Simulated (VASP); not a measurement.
# CsCl (Pm-3m) in VASP: a series of runs, part 2 of 2

VASP 6.6.1. Earlier steps stand in the parts before.

**3. Single point, PBE**

This run uses another cell than the first one, of 34.96 Å³/atom, 0.998 times its volume.

File INCAR:

```
SYSTEM = CsCl
PREC = Accurate
ENCUT = 500
EDIFF = 1E-6
ISMEAR = -1
SIGMA = 0.02
LREAL = .False.
LASPH = .True.
NELM = 120
ALGO = Normal
ISIF = 2
LWAVE = .False.
LCHARG = .False.
GGA = PE
NBANDS = 15
GGA_COMPAT = .False.
```

File KPOINTS:

```
Automatic mesh
0
Gamma
  6 6 6
  0 0 0
```

File POSCAR:

```
CsCl
1.0
    4.1197947594      0.0000000000      0.0000000000
    0.0000000000      4.1197947594      0.0000000000
    0.0000000000      0.0000000000      4.1197947594
Cs Cl
1 1
Direct
    0.0000000000      0.0000000000      0.0000000000
    0.5000000000      0.5000000000      0.5000000000
```

Potentials or basis: VASP PAW PBE potentials, release 64 (Cs_sv, Cl).

Launch:

```
$ cat potpaw_PBE.64/Cs_sv/POTCAR potpaw_PBE.64/Cl/POTCAR > POTCAR
$ mpirun -np 1 vasp_std > vasp.out
```

OUTCAR:

```text
SYSTEM = CsCl
   PREC = Accurate
   ENCUT = 500
   EDIFF = 1E-6
   ISMEAR = -1
   LREAL = .False.
   LASPH = .True.
   NELM = 120
   ISIF = 2
   GGA = PE

 ion  position               nearest neighbor table
   1  0.000  0.000  0.000-
   2  0.500  0.500  0.500-

  LATTYP: Found a simple cubic cell.
 ALAT       =     4.1197947594

  Lattice vectors:

 A1 = (   4.1197947594,   0.0000000000,   0.0000000000)
 A2 = (   0.0000000000,   4.1197947594,   0.0000000000)
 A3 = (   0.0000000000,   0.0000000000,   4.1197947594)

Analysis of symmetry for initial positions (statically):
=====================================================================
 Subroutine PRICEL returns:
 Original cell was already a primitive cell.

 Routine SETGRP: Setting up the symmetry group for a
 simple cubic supercell.

 Subroutine GETGRP returns: Found 48 space group operations
[... 9 lines left out ...]

 Routine SETGRP: Setting up the symmetry group for a
 simple cubic supercell.

 Subroutine GETGRP returns: Found 48 space group operations
[... 11 lines left out ...]
                                     Primitive cell

  volume of cell :      69.9241

  direct lattice vectors                    reciprocal lattice vectors
     4.119794759  0.000000000  0.000000000     0.242730538  0.000000000  0.000000000
     0.000000000  4.119794759  0.000000000     0.000000000  0.242730538  0.000000000
     0.000000000  0.000000000  4.119794759     0.000000000  0.000000000  0.242730538

  length of vectors
     4.119794759  4.119794759  4.119794759     0.242730538  0.242730538  0.242730538

  position of ions in fractional coordinates (direct lattice)
     0.000000000  0.000000000  0.000000000
     0.500000000  0.500000000  0.500000000

  ion indices of the primitive-cell ions
   primitive index   ion index
                 1           1
                 2           2

----------------------------------------------------------------------------------------

 KPOINTS: Automatic mesh

Automatic generation of k-mesh.
 Grid dimensions read from file:
 generate k-points for:    6    6    6

 Generating k-lattice:

  Cartesian coordinates                     Fractional coordinates (reciprocal lattice)
     0.040455090  0.000000000  0.000000000     0.166666667  0.000000000  0.000000000
     0.000000000  0.040455090  0.000000000     0.000000000  0.166666667  0.000000000
     0.000000000  0.000000000  0.040455090     0.000000000  0.000000000  0.166666667

  Length of vectors
     0.040455090  0.040455090  0.040455090

  Shift w.r.t. Gamma in fractional coordinates (k-lattice)
     0.000000000  0.000000000  0.000000000

 Subroutine IBZKPT returns following result:
 ===========================================

 Found     20 irreducible k-points:

 Following reciprocal coordinates:
            Coordinates               Weight
  0.000000  0.000000  0.000000      1.000000
  0.166667  0.000000  0.000000      6.000000
  0.333333  0.000000  0.000000      6.000000
  0.500000  0.000000  0.000000      3.000000
  0.166667  0.166667  0.000000     12.000000
  0.333333  0.166667  0.000000     24.000000
[... 12 lines left out ...]
  0.500000  0.500000  0.333333      6.000000
  0.500000  0.500000  0.500000      1.000000
   k-points           NKPTS =     20   k-points in BZ     NKDIM =     20   number of bands    NBANDS=     15
   number of dos      NEDOS =    301   number of ions     NIONS =      2
   total plane-waves  NPLWV =  27000
   dimension x,y,z NGX =    30 NGY =   30 NGZ =   30
   dimension x,y,z NGXF=    60 NGYF=   60 NGZF=   60
   ions per type =               1   1
   NGX,Y,Z   is equivalent  to a cutoff of  12.11, 12.11, 12.11 a.u.
   NGXF,Y,Z  is equivalent  to a cutoff of  24.21, 24.21, 24.21 a.u.
 SYSTEM =  CsCl
   PREC   = accura    normal or accurate (medium, high low for compatibility)
   ISTART =      0    job   : 0-new  1-cont  2-samecut
   ICHARG =      2    charge: 1-file 2-atom 10-const
   ISPIN  =      1    spin polarized calculation?
   LNONCOLLINEAR =      F non collinear calculations
   LSORBIT =      F    spin-orbit coupling
   LASPH  =      T    aspherical Exc in radial PAW
   ENCUT  =  500.0 eV  36.75 Ry    6.06 a.u.   7.51  7.51  7.51*2*pi/ulx,y,z
   NELM   =    120;   NELMIN=  2; NELMDL= -5     # of ELM steps
   EDIFF  = 0.1E-05   stopping-criterion for ELM
   LREAL  =      F    real-space projection
   EDIFFG = 0.1E-04   stopping-criterion for IOM
   NSW    =      0    number of steps for IOM
   IBRION =     -1    ionic relax: 0-MD 1-quasi-New 2-CG
   NFREE  =      0    steps in history (QN), initial steepest desc. (CG)
   ISIF   =      2    stress and relaxation
   ISYM   =      2    0-nonsym 1-usesym 2-fastsym
   POTIM  = 0.5000    time-step for ionic-motion
   TEBEG  =    0.0;   TEEND  =   0.0 temperature during run
   PSTRESS=    0.0 pullay stress
   NELECT =      16.0000    total number of electrons
   NUPDOWN=      -1.0000    fix difference up-down
   EMIN   =  10.00;   EMAX   =-10.00  energy-range for DOS
   EFERMI =   0.00;   METHOD = LEGACY
   ISMEAR =    -1;   SIGMA  =   0.02  broadening in eV -4-tet -1-fermi 0-gaus
   EFERMI_NEDOS =   21; number of points for ismear=-14 and -15
   IALGO  =     38    algorithm
   IMIX   =      4    mixing-type and parameters
     AMIX     =   0.40;   BMIX     =  1.00
     AMIX_MAG =   1.60;   BMIX_MAG =  1.00
  volume/ion in A,a.u.               =      34.96       235.94
  Fermi-wavevector in a.u.,A,eV,Ry     =   1.001319  1.892219 13.641749  1.002640
  Thomas-Fermi vector in A             =   2.133734
   LORBIT       =      0    0 simple, 1 ext, 2 COOP (PROOUT), +10 PAW based schemes
   GGA     = PE    functional components
   LHFCALC =     F    Hartree Fock is set to
   AEXX    =    0.0000 exact exchange contribution
   IVDW    =     0    specifies the selected vdW correction
   LEPSILON=     F    determine dielectric tensor
   LRPA    =     F    only Hartree local field effects (RPA)
 non-spin polarized calculation
  energy-cutoff  :      500.00
  volume of cell :       69.92
 maximum number of plane-waves:      1800
   NGX = 15   NGY = 15   NGZ = 15

 number of electron      16.0000002 magnetization

 Free energy of the ion-electron system (eV)
  ---------------------------------------------------
  ext. energy  EPLUGINS =         0.00000000
  ---------------------------------------------------
  free energy    TOTEN  =        -6.52579934 eV

  energy without entropy =       -6.52579934  energy(sigma->0) =       -6.52579934

 E-fermi :   0.1562     XC(G=0):  -8.2678

 val. band max:       -0.3040402682   @ k =   0.0000   0.0000   0.0000
 cond. band min:       4.9671955838   @ k =   0.0000   0.0000   0.0000
 fundamental gap:      5.2712358520
 Fermi energy:         0.1561879988

 k-point     1 :       0.0000    0.0000    0.0000
  band No.  band energies     occupation
      1     -19.6831      2.00000
      2     -12.4852      2.00000
      3      -6.1685      2.00000
      4      -6.1685      2.00000
      5      -6.1685      2.00000
      6      -0.3040      2.00000
      7      -0.3040      2.00000
      8      -0.3040      2.00000
      9       4.9672      0.00000
     10       5.0883      0.00000
     11       5.0883      0.00000
     12       9.7321      0.00000
     13       9.7321      0.00000
     14       9.7321      0.00000
     15      12.9116      0.00000
[... 325 lines left out ...]
 k-point    20 :       0.5000    0.5000    0.5000
  band No.  band energies     occupation
      1     -19.4634      2.00000
      2     -12.3177      2.00000
      3      -6.7031      2.00000
      4      -6.7031      2.00000
      5      -6.7031      2.00000
      6      -1.4060      2.00000
      7      -1.4060      2.00000
      8      -1.4060      2.00000
      9       8.2009      0.00000
     10       8.2009      0.00000
     11       8.2009      0.00000
     12      10.2380      0.00000
     13      10.2380      0.00000
     14      10.2380      0.00000
     15      12.1595      0.00000

------------------------ aborting loop because EDIFF is reached ----------------------------------------

  FORCE on cell =-STRESS in cart. coord.  units (eV):
  Direction    XX          YY          ZZ          XY          YZ          ZX
  --------------------------------------------------------------------------------------
  -------------------------------------------------------------------------------------
  Total        0.4657759      0.4657759      0.4657759      0.0000000     -0.0000000     -0.0000000
  in kB       10.6723707     10.6723707     10.6723707      0.0000000     -0.0000000     -0.0000000
  external PRESSURE =      10.6723707 kB  Pullay stress =       0.0000000 kB

 VOLUME and BASIS-vectors are now :
 -----------------------------------------------------------------------------
  energy-cutoff  :      500.00
  volume of cell :       69.92
      direct lattice vectors                 reciprocal lattice vectors
     4.119794759  0.000000000  0.000000000     0.242730538  0.000000000  0.000000000
     0.000000000  4.119794759  0.000000000     0.000000000  0.242730538  0.000000000
     0.000000000  0.000000000  4.119794759     0.000000000  0.000000000  0.242730538

 POSITION                                       TOTAL-FORCE (eV/Angst)
 -----------------------------------------------------------------------------------
      0.00000      0.00000      0.00000         0.000000      0.000000      0.000000
      2.05990      2.05990      2.05990         0.000000      0.000000      0.000000
 -----------------------------------------------------------------------------------
    total drift:                                0.000000      0.000000     -0.000000

  FREE ENERGIE OF THE ION-ELECTRON SYSTEM (eV)
  ---------------------------------------------------
  free  energy   TOTEN  =        -6.5257993418 eV

  energy  without entropy=       -6.5257993418  energy(sigma->0) =       -6.52579934
```

OSZICAR:

```text
N       E                     dE             d eps       ncg     rms          rms(c)
DAV:   1     0.877259892841E+02    0.87726E+02   -0.68693E+03   600   0.904E+02
DAV:   2    -0.486886745633E+00   -0.88213E+02   -0.80921E+02   873   0.160E+02
DAV:   3    -0.688176251190E+01   -0.63949E+01   -0.63728E+01   754   0.471E+01
DAV:   4    -0.693930112804E+01   -0.57539E-01   -0.57520E-01   740   0.537E+00
DAV:   5    -0.693996804689E+01   -0.66692E-03   -0.66691E-03   810   0.595E-01    0.234E+00
DAV:   6    -0.656896960278E+01    0.37100E+00   -0.41864E-01   740   0.369E+00    0.167E+00
DAV:   7    -0.652485577719E+01    0.44114E-01   -0.14706E-01   761   0.205E+00    0.111E+00
DAV:   8    -0.652595843611E+01   -0.11027E-02   -0.18288E-02   705   0.845E-01    0.215E-01
DAV:   9    -0.652556887968E+01    0.38956E-03   -0.24134E-03   768   0.265E-01    0.103E-01
DAV:  10    -0.652579044145E+01   -0.22156E-03   -0.34139E-04   677   0.130E-01    0.133E-02
DAV:  11    -0.652579947122E+01   -0.90298E-05   -0.19633E-05   775   0.302E-02    0.137E-02
DAV:  12    -0.652579934182E+01    0.12940E-06   -0.90220E-06   719   0.180E-02
   1 F= -.65257993E+01 E0= -.65257993E+01  d E =-.192595E-11
```

It took 16 s on 1 thread of Intel Xeon Platinum 8488C (Sapphire Rapids), shared host; peak memory 0.17 GiB.

Results:

```
Free energy            : -6.5258 eV
Pressure               : 1.1 GPa
Band gap on the k mesh : 5.27 eV, direct
```

Levels at points of the mesh, in eV from the valence-band top:
```csv
k point,band 4,band 5,band 6,band 7,band 8,band 9,band 10,band 11,band 12,band 13
"(0.00, 0.00, 0.00)",-5.86,-5.86,0.00,0.00,0.00,5.27,5.39,5.39,10.04,10.04
"(0.50, 0.00, 0.00)",-5.72,-5.72,-1.17,-0.24,-0.24,6.41,7.62,8.90,9.27,9.51
"(0.50, 0.50, 0.00)",-6.64,-5.63,-0.43,-0.43,-0.06,5.95,6.03,7.98,7.98,11.97
"(0.50, 0.50, 0.50)",-6.40,-6.40,-1.10,-1.10,-1.10,8.50,8.50,8.50,10.54,10.54
```

Caveat: spin-orbit coupling is left out, which moves the levels of the heavy elements.

**4. Single point, PBE**

This run uses another cell than the first one, of 39.43 Å³/atom, 1.125 times its volume.

File INCAR:

```
PREC = Accurate ; ENCUT = 500
EDIFF = 1E-6 ; ISMEAR = 0
SIGMA = 0.02 ; LREAL = False
LASPH = True ; NELM = 120
ALGO = Normal ; ISIF = 2
LWAVE = False ; LCHARG = False
GGA = PE ; NBANDS = 15
GGA_COMPAT = False
```

File KPOINTS:

```
Automatic mesh
0
Gamma
  6 6 6
  0.5 0.5 0.5
```

File POSCAR:

```
CsCl
1.0
    4.2881330442      0.0000000000      0.0000000000
    0.0000000000      4.2881330442      0.0000000000
    0.0000000000      0.0000000000      4.2881330442
Cs Cl
1 1
Direct
    0.0000000000      0.0000000000      0.0000000000
    0.5000000000      0.5000000000      0.5000000000
```

Potentials or basis: VASP PAW PBE potentials, release 64 (Cs_sv, Cl).

Launch:

```
$ cat potpaw_PBE.64/Cs_sv/POTCAR potpaw_PBE.64/Cl/POTCAR > POTCAR
$ mpirun -np 1 vasp_std > vasp.out
```

OUTCAR:

```text
PREC = Accurate
   ENCUT = 500
   EDIFF = 1E-6
   ISMEAR = 0
   LREAL = False
   LASPH = True
   NELM = 120
   ISIF = 2
   GGA = PE

 ion  position               nearest neighbor table
   1  0.000  0.000  0.000-
   2  0.500  0.500  0.500-

  LATTYP: Found a simple cubic cell.
 ALAT       =     4.2881330442

  Lattice vectors:

 A1 = (   4.2881330442,   0.0000000000,   0.0000000000)
 A2 = (   0.0000000000,   4.2881330442,   0.0000000000)
[... 347 lines left out ...]
     15      11.1849      0.00000

------------------------ aborting loop because EDIFF is reached ----------------------------------------

  FORCE on cell =-STRESS in cart. coord.  units (eV):
  Direction    XX          YY          ZZ          XY          YZ          ZX
  --------------------------------------------------------------------------------------
  -------------------------------------------------------------------------------------
  Total       -0.3560926     -0.3560926     -0.3560926      0.0000000      0.0000000     -0.0000000
  in kB       -7.2355030     -7.2355030     -7.2355030      0.0000000      0.0000000     -0.0000000
  external PRESSURE =      -7.2355030 kB  Pullay stress =       0.0000000 kB

 VOLUME and BASIS-vectors are now :
 -----------------------------------------------------------------------------
  energy-cutoff  :      500.00
  volume of cell :       78.85
      direct lattice vectors                 reciprocal lattice vectors
     4.288133044  0.000000000  0.000000000     0.233201720  0.000000000  0.000000000
     0.000000000  4.288133044  0.000000000     0.000000000  0.233201720  0.000000000
     0.000000000  0.000000000  4.288133044     0.000000000  0.000000000  0.233201720

 POSITION                                       TOTAL-FORCE (eV/Angst)
 -----------------------------------------------------------------------------------
      0.00000      0.00000      0.00000         0.000000      0.000000      0.000000
      2.14407      2.14407      2.14407         0.000000      0.000000      0.000000
 -----------------------------------------------------------------------------------
    total drift:                                0.000000      0.000000     -0.000000

  FREE ENERGIE OF THE ION-ELECTRON SYSTEM (eV)
  ---------------------------------------------------
  free  energy   TOTEN  =        -6.5319652016 eV

  energy  without entropy=       -6.5319652016  energy(sigma->0) =       -6.53196520
```

Run time: 8.7 s. Hardware: 1 thread of Intel Xeon Platinum 8488C (Sapphire Rapids), shared host; peak memory 0.17 GiB.

What came out:

```
Free energy            : -6.5320 eV
Pressure               : -0.7 GPa
Band gap on the k mesh : 5.23 eV, direct
```

Levels at points of the mesh, in eV from the valence-band top:
```
           k point  band 6  band 7  band 8  band 9  band 10  band 11
(0.08, 0.08, 0.08)   -0.12    0.00    0.00    5.23     5.77     5.77
```

Caveat: spin-orbit coupling is left out, which moves the levels of the heavy elements.

**5. Summary**

| cell | k mesh | smearing | gap on the mesh (eV) | pressure (GPa) |
| --- | --- | --- | --- | --- |
| a = 4.123 Å, 2 atoms | 6 × 6 × 6 | gaussian 0.02 eV | 5.26 | 1.0 |
| a = 4.120 Å, 2 atoms | 6 × 6 × 6 | fermi-dirac 0.02 eV | 5.27 | 1.1 |
| a = 4.288 Å, 2 atoms | 6 × 6 × 6, shifted | gaussian 0.02 eV | 5.23 | -0.7 |

Alike in all rows: task single point; level PBE; potentials or basis VASP PAW PBE potentials, release 64 (Cs_sv, Cl); no spin polarisation; cutoff (eV) 500.

Caveats: spin-orbit coupling is left out, which moves the levels of the heavy elements.

Total energies depend on the potentials used, so only differences within one code and one set of settings carry meaning.
